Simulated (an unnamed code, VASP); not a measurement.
**One calculation of Ti3Al5, two programs**

Contents of INCAR:

```
SYSTEM = Ti3Al5
PREC = Accurate
ENCUT = 520
EDIFF = 1E-6
ISMEAR = 0
SIGMA = 0.05
LREAL = .FALSE.
LASPH = .TRUE.
NELM = 80
ALGO = Normal
ISIF = 2
LWAVE = .FALSE.
LCHARG = .FALSE.
GGA = PS
NBANDS = 36
```

The input KPOINTS:

```
regular mesh
0
G
  10 10 4
  0 0 0
```

File POSCAR:

```
Ti3Al5
1.0
    3.8953831800      0.0000000000      0.0000000000
    0.0000000000      3.8953831800      0.0000000000
    0.0000000000      0.0000000000      8.3260242100
Ti Al
3 5
Direct
    0.0000000000      0.0000000000      0.5000000000
    0.5000000000      0.5000000000      0.0000000000
    0.5000000000      0.5000000000      0.5000000000
    0.0000000000      0.5000000000      0.2504879700
    0.0000000000      0.5000000000      0.7495120300
    0.5000000000      0.0000000000      0.2504879700
    0.5000000000      0.0000000000      0.7495120300
    0.0128357077      0.0000000000      0.0000000000
```

Input for the unnamed code:

```yaml
crystal:
  lattice:
    - [3.89538318, 0.0, 0.0]
    - [0.0, 3.89538318, 0.0]
    - [0.0, 0.0, 8.32602421]
  atoms:
    - { symbol: Ti, position: [0.0, 0.0, 0.5] }
    - { symbol: Ti, position: [0.5, 0.5, 0.0] }
    - { symbol: Ti, position: [0.5, 0.5, 0.5] }
    - { symbol: Al, position: [0.0, 0.5, 0.25048797] }
    - { symbol: Al, position: [0.0, 0.5, 0.74951203] }
    - { symbol: Al, position: [0.5, 0.0, 0.25048797] }
    - { symbol: Al, position: [0.5, 0.0, 0.74951203] }
    - { symbol: Al, position: [0.0128357077, 0.0, 0.0] }
basis:
  ecutwfc: 500
  fft_grid_basis: typed
kpoints:
  mp_grid: { grid: [10, 10, 4] }
hamiltonian:
  xc: pbesol
  pseudopotentials: { kind: paw }
scf:
  occupations: { method: gaussian, width: 0.05 }
output:
  forces: true
  stress: true
  eigenvalues: true
  bader: true
  write_density: true
  volumetric_format: npy
```

Alike in both runs: task single point; functional PBEsol; k mesh 10 × 10 × 4; occupations gaussian, width 0.05 eV; no spin polarisation.

|  | VASP | unnamed code |
| --- | --- | --- |
| version | VASP 6.6.1 | unnamed code |
| potentials or method | VASP PAW PBE potentials, release 64 (Ti_sv, Al), cutoff 520 eV | scalar-relativistic, plane waves, PAW |
| valence electrons in the cell | 51 | 51 |

```csv
,VASP,unnamed code,unnamed code less VASP
gap on the k mesh at the Fermi level (eV),none,none,-
pressure (GPa),-1.1,-1.2,-0.07
"traceless stress, the component that is largest in VASP (GPa)",0.10,0.09,-0.003
rms of the force components (eV/Å),0.109,0.109,-0.0003
```

VASP's potentials were made for PBE, not for PBEsol. Atom by atom the forces differ by 0.000 eV/Å (rms over components). A gap of «none» marks a metal or a gap that the smearing closes. The functional is the same, so the differences come from potentials, cutoffs and numerics.

How long it took:

- unnamed code: 76 s of wall time on 2 threads of an AMD EPYC 7R43 (Zen 3), started by `dft run input.yaml --threads 2 --pin off --max-ram 4096MiB --backend cpu --events-out ev --progress --plain --runs-dir out`.

Each time is that of a single run on a host shared with other jobs, which can slow it. A time includes anything else that the run computed. The unnamed code was a development build.
